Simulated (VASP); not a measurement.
# Ta2Si3 (P-1) in VASP: relaxation of cell and atoms with PBE

Aim: the relaxation of cell and atoms of Ta2Si3 with PBE.

Everything below comes from runs of VASP 6.6.1. Logs are shortened: lines on timing, memory, paths and dates and some standing lists are left out, and cuts for length are marked.

## Step 1: The cell of the first run

The typed cell holds 10 atoms: a = 3.403 Å, b = 4.957 Å, c = 9.661 Å, α = 89.65°, β = 80.40°, γ = 89.83°.

## Step 2: Relaxation of cell and atoms, PBE

Input file INCAR:

```
SYSTEM = Ta2Si3
PREC = Accurate ; ENCUT = 500
EDIFF = 1E-7 ; ISMEAR = 0
SIGMA = 0.1 ; LREAL = .FALSE.
LASPH = .TRUE. ; NELM = 120
ALGO = Normal ; ISIF = 3
LWAVE = .FALSE. ; LCHARG = .FALSE.
GGA = PE ; IBRION = 2
NSW = 90 ; EDIFFG = -0.04
GGA_COMPAT = .FALSE. ; NELMIN = 4
```

Input file KPOINTS:

```
Automatic mesh
0
G
  6 4 2
  0 0 0
```

Input file POSCAR:

```
Ta2Si3
1.0
    3.4030780781      0.0000000000      0.0000000000
    0.0142949636      4.9566252090      0.0000000000
    1.6120042802      0.0547063092      9.5257378328
Ta Si
4 6
Direct
    0.9266728894      0.2533886341      0.6194657121
    0.2296450089      0.7517547739      0.0413758062
    0.0733271106      0.7466113659      0.3805342879
    0.7703549911      0.2482452261      0.9586241938
    0.4806194090      0.7621950913      0.5834790319
    0.6528954797      0.0029842050      0.2004987914
    0.5193805910      0.2378049087      0.4165209681
    0.3453368087      0.5076250649      0.7990178067
    0.6546631913      0.4923749351      0.2009821933
    0.3471045203      0.9970157950      0.7995012086
```

Potentials or basis: VASP PAW PBE potentials, release 64 (Ta_pv, Si).

Run with:

```console
$ cat potpaw_PBE.64/Ta_pv/POTCAR potpaw_PBE.64/Si/POTCAR > POTCAR
$ mpirun -np 1 vasp_std > vasp.out
```

OUTCAR:

```text
SYSTEM = Ta2Si3
   PREC = Accurate
   ENCUT = 500
   EDIFF = 1E-7
   ISMEAR = 0
   LREAL = .FALSE.
   LASPH = .TRUE.
   NELM = 120
   ISIF = 3
   GGA = PE
   IBRION = 2
   NSW = 90
   EDIFFG = -0.04
   NELMIN = 4

 ion  position               nearest neighbor table
   1  0.927  0.253  0.619-   7 2.57   7 2.58  10 2.72   8 2.72  10 2.73   8 2.74   5 2.93   5 2.99
                             5 3.06   5 3.14   4 3.23   3 3.33   3 3.40
   2  0.230  0.752  0.041-  10 2.60   6 2.60   6 2.60   8 2.61   9 2.61   9 2.62   4 3.08   4 3.10
                             4 3.12   4 3.13   3 3.23
   3  0.073  0.747  0.381-   5 2.57   5 2.58   6 2.72   9 2.72   6 2.73   9 2.74   7 2.93   7 2.99
                             7 3.06   7 3.14   2 3.23   1 3.33   1 3.40
   4  0.770  0.248  0.959-   6 2.60  10 2.60  10 2.60   9 2.61   8 2.61   8 2.62   2 3.08   2 3.10
                             2 3.12   2 3.13   1 3.23
   5  0.481  0.762  0.583-  10 2.37   8 2.41   3 2.57   3 2.58   7 2.84   1 2.93   1 2.99   7 3.06
                             1 3.06   1 3.14
   6  0.653  0.003  0.200-   7 2.37   9 2.43   9 2.53   4 2.60   2 2.60   2 2.60   3 2.72   3 2.73
[... 5 lines left out ...]
   9  0.655  0.492  0.201-   7 2.41   6 2.43   6 2.53   4 2.61   2 2.61   2 2.62   3 2.72   3 2.74

  10  0.347  0.997  0.800-   5 2.37   8 2.43   8 2.53   2 2.60   4 2.60   4 2.60   1 2.72   1 2.73

  LATTYP: Found a triclinic cell.
 ALAT       =     9.6613266086
 B/A-ratio  =     0.3522371426
 C/A-ratio  =     0.5130398778
 COS(alpha) =     0.0028839994
 COS(beta)  =     0.0061435767
 COS(gamma) =     0.1668512354

  Lattice vectors:

 A1 = (   1.6120042802,   0.0547063092,   9.5257378328)
 A2 = (   3.4030780781,   0.0000000000,   0.0000000000)
 A3 = (   0.0142949636,   4.9566252090,   0.0000000000)

Analysis of symmetry for initial positions (statically):
=====================================================================
 Subroutine PRICEL returns:
 Original cell was already a primitive cell.

 Routine SETGRP: Setting up the symmetry group for a
 triclinic supercell.

 Subroutine GETGRP returns: Found  2 space group operations
 (whereof  2 operations were pure point group operations)
 out of a pool of  2 trial point group operations.

The static configuration has the point symmetry S_2 .

Analysis of symmetry for dynamics (positions and initial velocities):
=====================================================================
 Subroutine PRICEL returns:
 Original cell was already a primitive cell.

 Routine SETGRP: Setting up the symmetry group for a
 triclinic supercell.
[... 138 lines left out ...]
   IALGO  =     38    algorithm
   IMIX   =      4    mixing-type and parameters
     AMIX     =   0.40;   BMIX     =  1.00
     AMIX_MAG =   1.60;   BMIX_MAG =  1.00
  volume/ion in A,a.u.               =      16.07       108.43
  Fermi-wavevector in a.u.,A,eV,Ry     =   1.229114  2.322689 20.554619  1.510722
  Thomas-Fermi vector in A             =   2.364014
   LORBIT       =      0    0 simple, 1 ext, 2 COOP (PROOUT), +10 PAW based schemes
   GGA     = PE    functional components
   LHFCALC =     F    Hartree Fock is set to
   AEXX    =    0.0000 exact exchange contribution
   IVDW    =     0    specifies the selected vdW correction
   LEPSILON=     F    determine dielectric tensor
   LRPA    =     F    only Hartree local field effects (RPA)
 conjugate gradient relaxation of ions
 non-spin polarized calculation
 Gauss-broadening in eV      SIGMA  =   0.10
  energy-cutoff  :      500.00
  volume of cell :      160.68
 maximum number of plane-waves:      4100
 NGX is ok and might be reduce to    28

--------------------------------------- Ionic step        1  -------------------------------------------

 number of electron      68.0000002 magnetization

 Free energy of the ion-electron system (eV)
  ---------------------------------------------------
  ext. energy  EPLUGINS =         0.00000000
  ---------------------------------------------------
  free energy    TOTEN  =       -82.07139830 eV

  energy without entropy =      -82.04525844  energy(sigma->0) =      -82.05832837

------------------------ aborting loop because EDIFF is reached ----------------------------------------

  FORCE on cell =-STRESS in cart. coord.  units (eV):
  Direction    XX          YY          ZZ          XY          YZ          ZX
  --------------------------------------------------------------------------------------
  -------------------------------------------------------------------------------------
  Total        0.0720380     -0.4901368      0.1850915     -0.0182533     -0.0338328     -0.0857050
  in kB        0.7183163     -4.8873258      1.8456120     -0.1820098     -0.3373586     -0.8545941
  external PRESSURE =      -0.7744658 kB  Pullay stress =       0.0000000 kB
[... 113 lines left out ...]
  FREE ENERGIE OF THE ION-ELECTRON SYSTEM (eV)
  ---------------------------------------------------
  free  energy   TOTEN  =       -82.0856130544 eV

  energy  without entropy=      -82.0597460921  energy(sigma->0) =      -82.07267957

[... ionic steps 4 to 7 ...]

--------------------------------------- Ionic step        8  -------------------------------------------

 number of electron      68.0000008 magnetization

------------------------ aborting loop because EDIFF is reached ----------------------------------------
[... 83 lines left out ...]
--------------------------------------- Ionic step       10  -------------------------------------------

 number of electron      68.0000009 magnetization

 Free energy of the ion-electron system (eV)
  ---------------------------------------------------
  ext. energy  EPLUGINS =         0.00000000
  ---------------------------------------------------
  free energy    TOTEN  =       -82.09579028 eV

  energy without entropy =      -82.07025523  energy(sigma->0) =      -82.08302276

 E-fermi :   8.0289     XC(G=0): -11.6767

 val. band max:        8.0227273519   @ k =   0.5000   0.5000   0.0000
 cond. band min:       8.0450392932   @ k =   0.3333   0.5000   0.0000
 fundamental gap:      0.0223119413
 Fermi energy:         8.0289356555

 k-point     1 :       0.0000    0.0000    0.0000
  band No.  band energies     occupation
      1     -26.6738      2.00000
      2     -26.6727      2.00000
      3     -26.6169      2.00000
      4     -26.5921      2.00000
      5     -26.5737      2.00000
      6     -26.5581      2.00000
[... 1021 lines left out ...]
     39       9.6007      0.00000
     40      10.1843      0.00000

 [... further k-points ...]
[... 5 lines left out ...]
  --------------------------------------------------------------------------------------
  -------------------------------------------------------------------------------------
  Total        0.0002758     -0.0504872     -0.0148748     -0.0006469     -0.0000328     -0.0244813
  in kB        0.0027499     -0.5034518     -0.1483297     -0.0064509     -0.0003266     -0.2441241
  external PRESSURE =      -0.2163439 kB  Pullay stress =       0.0000000 kB
[... 25 lines left out ...]
  FREE ENERGIE OF THE ION-ELECTRON SYSTEM (eV)
  ---------------------------------------------------
  free  energy   TOTEN  =       -82.0957902828 eV

  energy  without entropy=      -82.0702552324  energy(sigma->0) =      -82.08302276

 reached required accuracy - stopping structural energy minimisation
```

CONTCAR:

```text
Ta2Si3
   1.00000000000000
     3.4121843637437008   -0.0028191663065153   -0.0029647828538316
     0.0102474483559089    4.9416548238516764   -0.0157748148411358
     1.6079602768215233    0.0227487419103400    9.5271142971501508
  Ta              Si
     4     6
Direct
     0.9269598887775273    0.2488590756181344    0.6203597573662977
     0.2302191198775800    0.7485116085107730    0.0415648232864857
     0.0730401112224726    0.7511409243818656    0.3796402426337023
     0.7697808801224201    0.2514883914892271    0.9584351767135144
     0.4841138781523679    0.7519084074491577    0.5820709160792401
     0.6541395084054754    0.0030458209726157    0.2004260669525984
     0.5158861218476323    0.2480915925508422    0.4179290839207599
     0.3459432689074992    0.5047328486809948    0.7983699039641636
     0.6540567310925007    0.4952671513190054    0.2016300960358364
     0.3458604915945245    0.9969541790273843    0.7995739330474015

  0.00000000E+00  0.00000000E+00  0.00000000E+00
  0.00000000E+00  0.00000000E+00  0.00000000E+00
  0.00000000E+00  0.00000000E+00  0.00000000E+00
  0.00000000E+00  0.00000000E+00  0.00000000E+00
  0.00000000E+00  0.00000000E+00  0.00000000E+00
  0.00000000E+00  0.00000000E+00  0.00000000E+00
  0.00000000E+00  0.00000000E+00  0.00000000E+00
  0.00000000E+00  0.00000000E+00  0.00000000E+00
  0.00000000E+00  0.00000000E+00  0.00000000E+00
  0.00000000E+00  0.00000000E+00  0.00000000E+00
```

It took 33 min on 1 thread of Oxide Virtual Turin-like, shared host; peak memory 0.31 GiB.

Results:

| Item | Value |
| --- | --- |
| Free energy | -82.0958 eV |
| Energy gained by relaxing | 2.4 meV/atom |
| Ionic steps | 10 |
| Pressure after relaxing | 0.0 GPa |
| Largest force after relaxing | 0.034 eV/Å |
| Band gap on the k mesh | zero (bands 34 and 35 overlap by 0.68 eV) |

Forces on the atoms (eV/Å):
```
Ta   0.009 -0.003 -0.001
Ta   0.007  0.022 -0.018
Ta  -0.009  0.003  0.001
Ta  -0.007 -0.022  0.018
Si   0.027  0.003 -0.004
Si   0.005  0.021  0.009
Si  -0.027 -0.003  0.004
Si  -0.007 -0.026  0.022
Si   0.007  0.026 -0.022
Si  -0.005 -0.021 -0.009
```

Step by step:
```
step  energy change (eV)  largest force (eV/Å)  pressure (GPa)  volume (Å³)
   1              0.0000                0.2828           -0.08       160.68
   2             -0.0135                0.1742            0.12       160.50
   3             -0.0142                0.1553            0.19       160.44
   4             -0.0199                0.0960           -0.23       160.84
   5             -0.0202                0.0804           -0.35       160.96
   6             -0.0217                0.0802            0.49       160.24
   7             -0.0220                0.0698            0.27       160.43
   8             -0.0236                0.0504            0.00       160.68
   9             -0.0237                0.0537           -0.06       160.73
  10             -0.0244                0.0344           -0.02       160.67
```

Final structure:
```cif
data_structure
_symmetry_space_group_name_H-M 'P 1'
_symmetry_Int_Tables_number 1
_cell_length_a 3.4122
_cell_length_b 4.9417
_cell_length_c 9.6619
_cell_angle_alpha 90.026
_cell_angle_beta 80.470
_cell_angle_gamma 89.928
_cell_volume 160.67
loop_
_atom_site_label
_atom_site_type_symbol
_atom_site_fract_x
_atom_site_fract_y
_atom_site_fract_z
_atom_site_occupancy
Ta1 Ta 0.92696 0.24886 0.62036 1
Ta2 Ta 0.23022 0.74851 0.04156 1
Ta3 Ta 0.07304 0.75114 0.37964 1
Ta4 Ta 0.76978 0.25149 0.95844 1
Si1 Si 0.48411 0.75191 0.58207 1
Si2 Si 0.65414 0.00305 0.20043 1
Si3 Si 0.51589 0.24809 0.41793 1
Si4 Si 0.34594 0.50473 0.79837 1
Si5 Si 0.65406 0.49527 0.20163 1
Si6 Si 0.34586 0.99695 0.79957 1
```

Caveat: spin-orbit coupling is left out, which moves the levels of the heavy elements.

The gap in the log of VASP goes by the Fermi energy; the results here count the filled bands.